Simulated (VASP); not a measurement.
# CaF2 (Fm-3m) in VASP: single point with PBE

Aim: the single point of CaF2 with PBE.

Program: VASP 6.6.1. These are calculated values, not measurements. Logs are shortened: lines on timing, memory, paths and dates and some standing lists are left out, and cuts for length are marked.

## 1. The cell of the first run

It takes space group Fm-3m (No. 225, cubic). The conventional cell has a = 5.511 Å, b = 5.511 Å, c = 5.511 Å, α = 90.00°, β = 90.00°, γ = 90.00°. Within 3.2 Å of Ca (site symmetry m-3m) lie 8 F at 2.39 Å. F (site symmetry -43m) has 4 Ca at 2.39 Å and 6 F at 2.76 Å within 3.2 Å.

## 2. Single point, PBE

File INCAR:

```
PREC = Accurate
ENCUT = 600
EDIFF = 1E-6
ISMEAR = 0
SIGMA = 0.02
LREAL = F
LASPH = T
NELM = 120
ALGO = Normal
ISIF = 2
LWAVE = F
LCHARG = F
GGA = PE
NBANDS = 19
GGA_COMPAT = F
```

File KPOINTS:

```
regular mesh
0
Gamma
  8 8 8
```

File POSCAR:

```
CaF2
1.0
    0.0000000000      2.7555141533      2.7555141533
    2.7555141533      0.0000000000      2.7555141533
    2.7555141533      2.7555141533      0.0000000000
Ca F
1 2
Direct
    0.0000000000      0.0000000000      0.0000000000
    0.2500000000      0.2500000000      0.2500000000
    0.7500000000      0.7500000000      0.7500000000
```

Potentials or basis: VASP PAW PBE potentials, release 64 (Ca_sv, F).

Started as:

```console
> cat potpaw_PBE.64/Ca_sv/POTCAR potpaw_PBE.64/F/POTCAR > POTCAR
> mpirun -np 1 vasp_std > vasp.out
```

OUTCAR:

```text
PREC = Accurate
   ENCUT = 600
   EDIFF = 1E-6
   ISMEAR = 0
   LREAL = F
   LASPH = T
   NELM = 120
   ISIF = 2
   GGA = PE

 ion  position               nearest neighbor table
   1  0.000  0.000  0.000-   3 2.39   3 2.39   3 2.39   2 2.39   3 2.39   2 2.39   2 2.39   2 2.39

   2  0.250  0.250  0.250-   1 2.39   1 2.39   1 2.39   1 2.39
   3  0.750  0.750  0.750-   1 2.39   1 2.39   1 2.39   1 2.39

  LATTYP: Found a face centered cubic cell.
 ALAT       =     5.5110283066

  Lattice vectors:

 A1 = (   0.0000000000,   2.7555141533,   2.7555141533)
 A2 = (   2.7555141533,   0.0000000000,   2.7555141533)
 A3 = (   2.7555141533,   2.7555141533,   0.0000000000)

Analysis of symmetry for initial positions (statically):
=====================================================================
 Subroutine PRICEL returns:
 Original cell was already a primitive cell.

 Routine SETGRP: Setting up the symmetry group for a
 face centered cubic supercell.

 Subroutine GETGRP returns: Found 48 space group operations
 (whereof 48 operations were pure point group operations)
 out of a pool of 48 trial point group operations.

The static configuration has the point symmetry O_h .

Analysis of symmetry for dynamics (positions and initial velocities):
=====================================================================
 Subroutine PRICEL returns:
 Original cell was already a primitive cell.

 Routine SETGRP: Setting up the symmetry group for a
 face centered cubic supercell.

 Subroutine GETGRP returns: Found 48 space group operations
 (whereof 48 operations were pure point group operations)
 out of a pool of 48 trial point group operations.

The dynamic configuration has the point symmetry O_h .

 Subroutine INISYM returns: Found 48 space group operations
 (whereof 48 operations are pure point group operations),
 and found     1 'primitive' translations

----------------------------------------------------------------------------------------

                                     Primitive cell

  volume of cell :      41.8445

  direct lattice vectors                    reciprocal lattice vectors
     0.000000000  2.755514153  2.755514153    -0.181454339  0.181454339  0.181454339
     2.755514153  0.000000000  2.755514153     0.181454339 -0.181454339  0.181454339
     2.755514153  2.755514153  0.000000000     0.181454339  0.181454339 -0.181454339

  length of vectors
     3.896885487  3.896885487  3.896885487     0.314288135  0.314288135  0.314288135

  position of ions in fractional coordinates (direct lattice)
     0.000000000  0.000000000  0.000000000
     0.250000000  0.250000000  0.250000000
     0.750000000  0.750000000  0.750000000

  ion indices of the primitive-cell ions
   primitive index   ion index
                 1           1
                 2           2
                 3           3

----------------------------------------------------------------------------------------

 KPOINTS: regular mesh

Automatic generation of k-mesh.
 Grid dimensions read from file:
 generate k-points for:    8    8    8

 Generating k-lattice:

  Cartesian coordinates                     Fractional coordinates (reciprocal lattice)
    -0.022681792  0.022681792  0.022681792     0.125000000  0.000000000  0.000000000
     0.022681792 -0.022681792  0.022681792     0.000000000  0.125000000  0.000000000
     0.022681792  0.022681792 -0.022681792     0.000000000  0.000000000  0.125000000

  Length of vectors
     0.039286017  0.039286017  0.039286017

  Shift w.r.t. Gamma in fractional coordinates (k-lattice)
     0.000000000  0.000000000  0.000000000

 Subroutine IBZKPT returns following result:
 ===========================================

 Found     29 irreducible k-points:

 Following reciprocal coordinates:
            Coordinates               Weight
  0.000000  0.000000  0.000000      1.000000
  0.125000  0.000000  0.000000      8.000000
  0.250000  0.000000  0.000000      8.000000
  0.375000  0.000000  0.000000      8.000000
  0.500000  0.000000  0.000000      4.000000
  0.125000  0.125000  0.000000      6.000000
[... 16 lines left out ...]
  0.500000  0.250000  0.125000     48.000000
 -0.375000  0.250000  0.125000     24.000000
 [... further k-points ...]
   k-points           NKPTS =     29   k-points in BZ     NKDIM =     29   number of bands    NBANDS=     19
   number of dos      NEDOS =    301   number of ions     NIONS =      3
   total plane-waves  NPLWV =  32768
   dimension x,y,z NGX =    32 NGY =   32 NGZ =   32
   dimension x,y,z NGXF=    64 NGYF=   64 NGZF=   64
   ions per type =               1   2
   NGX,Y,Z   is equivalent  to a cutoff of  13.65, 13.65, 13.65 a.u.
   NGXF,Y,Z  is equivalent  to a cutoff of  27.30, 27.30, 27.30 a.u.
 SYSTEM =  unknown system
   PREC   = accura    normal or accurate (medium, high low for compatibility)
   ISTART =      0    job   : 0-new  1-cont  2-samecut
   ICHARG =      2    charge: 1-file 2-atom 10-const
   ISPIN  =      1    spin polarized calculation?
   LNONCOLLINEAR =      F non collinear calculations
   LSORBIT =      F    spin-orbit coupling
   LASPH  =      T    aspherical Exc in radial PAW
   ENCUT  =  600.0 eV  44.10 Ry    6.64 a.u.   7.78  7.78  7.78*2*pi/ulx,y,z
   NELM   =    120;   NELMIN=  2; NELMDL= -5     # of ELM steps
   EDIFF  = 0.1E-05   stopping-criterion for ELM
   LREAL  =      F    real-space projection
   EDIFFG = 0.1E-04   stopping-criterion for IOM
   NSW    =      0    number of steps for IOM
   IBRION =     -1    ionic relax: 0-MD 1-quasi-New 2-CG
   NFREE  =      0    steps in history (QN), initial steepest desc. (CG)
   ISIF   =      2    stress and relaxation
   ISYM   =      2    0-nonsym 1-usesym 2-fastsym
   POTIM  = 0.5000    time-step for ionic-motion
   TEBEG  =    0.0;   TEEND  =   0.0 temperature during run
   PSTRESS=    0.0 pullay stress
   NELECT =      24.0000    total number of electrons
   NUPDOWN=      -1.0000    fix difference up-down
   EMIN   =  10.00;   EMAX   =-10.00  energy-range for DOS
   EFERMI =   0.00;   METHOD = LEGACY
   ISMEAR =     0;   SIGMA  =   0.02  broadening in eV -4-tet -1-fermi 0-gaus
   EFERMI_NEDOS =   21; number of points for ismear=-14 and -15
   IALGO  =     38    algorithm
   IMIX   =      4    mixing-type and parameters
     AMIX     =   0.40;   BMIX     =  1.00
     AMIX_MAG =   1.60;   BMIX_MAG =  1.00
  volume/ion in A,a.u.               =      13.95        94.13
  Fermi-wavevector in a.u.,A,eV,Ry     =   1.360189  2.570385 25.172332  1.850114
  Thomas-Fermi vector in A             =   2.486873
   LORBIT       =      0    0 simple, 1 ext, 2 COOP (PROOUT), +10 PAW based schemes
   GGA     = PE    functional components
   LHFCALC =     F    Hartree Fock is set to
   AEXX    =    0.0000 exact exchange contribution
   IVDW    =     0    specifies the selected vdW correction
   LEPSILON=     F    determine dielectric tensor
   LRPA    =     F    only Hartree local field effects (RPA)
 non-spin polarized calculation
 Gauss-broadening in eV      SIGMA  =   0.02
  energy-cutoff  :      600.00
  volume of cell :       41.84
 maximum number of plane-waves:      1411
   NGX = 15   NGY = 15   NGZ = 15

 number of electron      24.0000003 magnetization

 Free energy of the ion-electron system (eV)
  ---------------------------------------------------
  ext. energy  EPLUGINS =         0.00000000
  ---------------------------------------------------
  free energy    TOTEN  =       -17.34474713 eV

  energy without entropy =      -17.34474713  energy(sigma->0) =      -17.34474713

 E-fermi :  -0.8895     XC(G=0):  -9.4990

 val. band max:       -1.1124333388   @ k =   0.5000   0.5000   0.0000
 cond. band min:       6.0103420122   @ k =   0.0000   0.0000   0.0000
 fundamental gap:      7.1227753510
 Fermi energy:        -0.8895320837

 k-point     1 :       0.0000    0.0000    0.0000
  band No.  band energies     occupation
      1     -37.2667      2.00000
      2     -20.9822      2.00000
      3     -20.2511      2.00000
      4     -18.2056      2.00000
      5     -18.2056      2.00000
      6     -18.2056      2.00000
[... 11 lines left out ...]
     18       9.9047      0.00000
     19      15.6135      0.00000

 k-point     2 :       0.1250    0.0000    0.0000
  band No.  band energies     occupation
      1     -37.2625      2.00000
      2     -21.0197      2.00000
      3     -20.2878      2.00000
      4     -18.2111      2.00000
      5     -18.2111      2.00000
      6     -18.1400      2.00000
[... 11 lines left out ...]
     18       9.8678      0.00000
     19      14.8927      0.00000

 k-point     3 :       0.2500    0.0000    0.0000
  band No.  band energies     occupation
      1     -37.2524      2.00000
      2     -21.0824      2.00000
      3     -20.4071      2.00000
      4     -18.2242      2.00000
      5     -18.2242      2.00000
      6     -17.9756      2.00000
[... 11 lines left out ...]
     18       9.7786      0.00000
     19      13.6053      0.00000

 k-point     4 :       0.3750    0.0000    0.0000
  band No.  band energies     occupation
      1     -37.2422      2.00000
      2     -21.1047      2.00000
      3     -20.5675      2.00000
      4     -18.2373      2.00000
      5     -18.2373      2.00000
      6     -17.8065      2.00000
[... 407 lines left out ...]
     18       9.9021      0.00000
     19      14.0618      0.00000

 k-point    23 :       0.5000    0.2500    0.1250
  band No.  band energies     occupation
      1     -37.2366      2.00000
      2     -21.0959      2.00000
      3     -20.6843      2.00000
      4     -18.2581      2.00000
      5     -18.0981      2.00000
      6     -17.8359      2.00000
[... 11 lines left out ...]
     18      10.5635      0.00000
     19      13.3546      0.00000

 k-point    24 :      -0.3750    0.2500    0.1250
  band No.  band energies     occupation
      1     -37.2332      2.00000
      2     -21.0323      2.00000
      3     -20.8164      2.00000
      4     -18.2647      2.00000
      5     -18.0546      2.00000
      6     -17.8155      2.00000
[... 11 lines left out ...]
     18      11.2170      0.00000
     19      12.7619      0.00000

 [... further k-points ...]

------------------------ aborting loop because EDIFF is reached ----------------------------------------

  FORCE on cell =-STRESS in cart. coord.  units (eV):
  Direction    XX          YY          ZZ          XY          YZ          ZX
  --------------------------------------------------------------------------------------
  -------------------------------------------------------------------------------------
  Total        0.0472880      0.0472880      0.0472880      0.0000000     -0.0000000      0.0000000
  in kB        1.8106044      1.8106044      1.8106044      0.0000000     -0.0000000      0.0000000
  external PRESSURE =       1.8106044 kB  Pullay stress =       0.0000000 kB

 VOLUME and BASIS-vectors are now :
 -----------------------------------------------------------------------------
  energy-cutoff  :      600.00
  volume of cell :       41.84
      direct lattice vectors                 reciprocal lattice vectors
     0.000000000  2.755514153  2.755514153    -0.181454339  0.181454339  0.181454339
     2.755514153  0.000000000  2.755514153     0.181454339 -0.181454339  0.181454339
     2.755514153  2.755514153  0.000000000     0.181454339  0.181454339 -0.181454339

 POSITION                                       TOTAL-FORCE (eV/Angst)
 -----------------------------------------------------------------------------------
      0.00000      0.00000      0.00000         0.000000     -0.000000      0.000000
      1.37776      1.37776      1.37776        -0.000000     -0.000000     -0.000000
      4.13327      4.13327      4.13327         0.000000      0.000000      0.000000
 -----------------------------------------------------------------------------------
    total drift:                                0.000000     -0.000000      0.000000

  FREE ENERGIE OF THE ION-ELECTRON SYSTEM (eV)
  ---------------------------------------------------
  free  energy   TOTEN  =       -17.3447471296 eV

  energy  without entropy=      -17.3447471296  energy(sigma->0) =      -17.34474713
```

Wall time 20 s (1 thread of AMD EPYC 7R13 (Zen 3), shared host); peak memory 0.15 GiB.

What came out:

```
Free energy            : -17.3447 eV
Pressure               : 0.2 GPa
Band gap on the k mesh : 7.12 eV (least direct gap 7.37 eV)
```

Levels at points of the mesh, in eV from the valence-band top:
```tsv
k point	band 10	band 11	band 12	band 13	band 14	band 15
(0.00, 0.00, 0.00)	-0.25	-0.25	-0.25	7.12	9.06	9.06
(0.50, 0.00, 0.00)	-1.20	-0.82	-0.82	9.26	9.26	9.57
(0.50, 0.50, 0.00)	-0.35	-0.35	0.00	8.04	9.36	9.94
```
